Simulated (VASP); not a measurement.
Crystal: Mo.

```
CELL_PARAMETERS angstrom
-1.58381 1.58381 1.58381
1.58381 -1.58381 1.58381
1.58381 1.58381 -1.58381
ATOMIC_POSITIONS crystal
Mo 0.00000 0.00000 0.00000
```

- Program: VASP 6.6.1
- Task: relaxation of cell and atoms
- Functional: PBE
- Dispersion: D3(BJ)
- Potentials or basis: VASP PAW PBE potentials, release 64 (Mo_sv)
- Cutoff: 500 eV
- k mesh: 8 × 8 × 8
- Occupations: gaussian, width 0.1 eV
- Spin: no spin polarisation

At the start: pressure -7.9 GPa; volume 15.89 Å³/atom.

**Question.** Where does the relaxation end?

**Answer.** Over 3 steps the energy falls by 12.4 meV/atom and the volume is 15.42 Å³/atom (-3.0 %); space group Im-3m (No. 229, to 0.1 Å) before and after.

Step by step:
```tsv
step	energy change (eV)	largest force (eV/Å)	pressure (GPa)	volume (Å³)
1	0.0000	0.0000	-7.94	15.89
2	0.0864	0.0000	27.04	14.15
3	-0.0124	0.0000	-0.30	15.42
```

Final structure:
```yaml
crystal:
  lattice:
    - [-1.56797, 1.56797, 1.56797]
    - [1.56797, -1.56797, 1.56797]
    - [1.56797, 1.56797, -1.56797]
  atoms:
    - { symbol: Mo, position: [0.00000, 0.00000, 0.00000] }
```

Time and hardware: the PBE+D3(BJ) cell relaxation behind this took 11 s of wall time on one MPI rank of Intel Xeon Platinum 8259CL (Skylake/Cascade Lake). Launch command: `mpirun -np 1 vasp_std > vasp.out`. The host was shared, so the time is rough.
